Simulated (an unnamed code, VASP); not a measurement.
## GdHO2 in VASP and in the unnamed code

```
Gd H O
1.0
     4.35942    0.00000    0.00000
     0.00000    3.72131    0.00000
    -1.96310    0.00000    5.77756
Gd H O
2 2 4
Cartesian
  1.0785 2.7910 1.1002
  1.3178 0.9303 4.6774
  3.1475 2.7910 3.3402
  -0.7511 0.9303 2.4374
  3.2398 2.7910 0.2779
  -0.8435 0.9303 5.4996
  2.1833 2.7910 3.2447
  0.2130 0.9303 2.5328
```

Alike in both runs: task single point; functional PBEsol; k mesh 4 × 6 × 4; occupations gaussian, width 0.1 eV; collinear spin; Hubbard terms Gd f U = 6.0 eV.

|  | VASP | unnamed code |
| --- | --- | --- |
| version | VASP 6.6.1 | unnamed code |
| potentials or method | VASP PAW PBE potentials, release 64 (Gd, H, O) | scalar-relativistic, plane waves, PAW |
| plane-wave cutoff (eV) | 600 | 420 |
| valence electrons in the cell | 62 | 62 |

|  | VASP | unnamed code | unnamed code less VASP |
| --- | --- | --- | --- |
| gap on the k mesh at the Fermi level (eV) | 3.64 | 3.65 | +0.006 |
| least direct gap on the mesh (eV) | 3.71 | 3.71 | +0.001 |
| pressure (GPa) | -2.8 | -2.9 | -0.10 |
| traceless stress, the component that is largest in VASP (GPa) | 1.00 | 0.68 | -0.318 |
| rms of the force components (eV/Å) | 0.203 | 0.153 | -0.0497 |
| net moment per atom (μB) | 1.75 | 1.75 | 0.000 |

VASP's potentials were made for PBE, not for PBEsol. The programs project onto different local orbitals, so the same U acts differently, and such runs can settle in different states. Atom by atom the forces differ by 0.056 eV/Å (rms over components).

Neither program's run includes spin-orbit coupling.

How long it took:

|  | VASP | unnamed code |
| --- | --- | --- |
| wall time | not given | 2.9 s |
| run on | 1 core | 8 threads |
| processor | Intel Xeon 8259CL | Intel Xeon 6975P-C (Granite Rapids) |
| launch command | `mpirun -np 1 vasp_std > vasp.out` | `dft run input.yaml --threads 8 --pin off --max-ram 14336MiB --backend cpu --events-out ev --progress --plain --runs-dir out` |

Each time is that of a single run on a host shared with other jobs, which can slow it. A run may also have computed things that aren't shown. The unnamed code was a development build.
